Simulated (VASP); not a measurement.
## NiGeAs: single point with r2SCAN+U

NiGeAs:

```
Ni Ge As
1.0
     3.90179    0.00000    0.00000
     0.00000    3.90179    0.00000
     0.00000    0.00000    6.44750
Ni Ge As
2 2 2
Direct
  0.00000 0.00000 0.00000
  0.50000 0.50000 0.00000
  0.00000 0.50000 0.83000
  0.50000 0.00000 0.17000
  0.00000 0.50000 0.33000
  0.50000 0.00000 0.67000
```

```json
{
  "Program": "VASP 6.6.1",
  "Task": "single point",
  "Functional": "r2SCAN",
  "Potentials or basis": "VASP PAW PBE potentials, release 64 (Ni, Ge_d, As)",
  "Cutoff": "520 eV",
  "k mesh": "9 × 9 × 5",
  "Occupations": "gaussian, width 0.2283 eV",
  "Spin": "no spin polarisation",
  "Hubbard terms": "Ni d U = 5.53 eV"
}
```

| Item | Value |
| --- | --- |
| Pressure | 2.0 GPa |
| Largest force | 2.329 eV/Å |
| Band gap on the k mesh | zero (bands 29 and 30 overlap by 2.21 eV) |

Forces in eV/Å, atoms in the order of the input:
```
Ni   0.000  0.000  0.000
Ni   0.000  0.000  0.000
Ge   0.000  0.000 -2.329
Ge   0.000  0.000  2.329
As   0.000  0.000 -0.546
As   0.000  0.000  0.546
```

Stress tensor (GPa, compression positive):
```
 4.03  0.00  0.00
 0.00  4.03  0.00
 0.00  0.00 -2.19
```

Levels at points of the mesh, in eV from the Fermi level:
```csv
k point,band 27,band 28,band 29,band 30,band 31,band 32
"(0.00, 0.00, 0.00)",-2.14,0.42,0.42,1.42,1.77,1.77
```

Eigenvalues of the final occupation matrices:
```tsv
site	spin	trace	eigenvalues
site 1 d	1	4.48	0.86 0.89 0.89 0.91 0.92
site 1 d	2	4.48	0.86 0.89 0.89 0.91 0.92
site 2 d	1	4.48	0.86 0.89 0.89 0.91 0.92
site 2 d	2	4.48	0.86 0.89 0.89 0.91 0.92
```

Wall time 12 min on 1 thread of Intel Xeon 8481C, on a shared host, peak memory 0.32 GiB.

Caveat: the stress differs along the axes, from -2 to 4 GPa; the PAW data sets were made with another functional, which shifts forces and pressure a little; U without spin polarisation on a metal has little footing; the U is typed as a test and isn't derived for this compound. Spin polarisation is off, so any magnetic state and its effect on volume and gap are missing.
